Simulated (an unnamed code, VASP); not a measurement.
## CdBr3: VASP beside the unnamed code

```
Cd Br
1.0
     6.88952    0.00000    0.00000
    -3.44476    5.96650    0.00000
     0.00000    0.00000    3.86610
Cd Br
1 3
Direct
  0.00000 0.00000 0.00000
  0.17001 0.82999 0.50000
  0.17001 0.34003 0.50000
  0.65997 0.82999 0.50000
```

Alike in both runs: functional PBE; k mesh 3 × 3 × 4; occupations gaussian, width 0.1 eV; no spin polarisation.

The unnamed code relaxed the structure, and its values are those at the end. VASP's run is a single point on that final structure, the one shown.

|  | VASP | unnamed code |
| --- | --- | --- |
| version | VASP 6.6.1 | unnamed code |
| potentials or method | VASP PAW PBE potentials, release 64 (Cd, Br) | scalar-relativistic, plane waves, PAW |
| plane-wave cutoff (eV) | 520 | 420 |
| valence electrons in the cell | 33 | 41 |

|  | VASP | unnamed code | unnamed code less VASP |
| --- | --- | --- | --- |
| gap on the k mesh at the Fermi level (eV) | none | none | - |
| pressure (GPa) | 0.3 | 0.2 | -0.11 |
| rms of the force components (eV/Å) | 0.011 | 0.003 | -0.0077 |

A gap of «none» marks a metal or a gap that the smearing closes. With one functional, cell and mesh, what is left measures potentials, basis and numerics. VASP's potentials hold 33 valence electrons a cell and the unnamed code's 41, so a difference there can come from the potentials and not from the codes.

The k mesh is coarse, so the values compare programs but aren't converged.

Cost of the runs:

- unnamed code: 26 s of wall time on 1 thread of an Intel Xeon 6975P-C (Granite Rapids), started by `dft run input.yaml --threads 1 --pin off --max-ram 2560MiB --backend cpu --events-out ev --progress --plain --runs-dir out`.

Each time is that of a single run on a shared host, so it is rough. The unnamed code's time covers its whole relaxation, of 11 steps. The unnamed code was a development build.
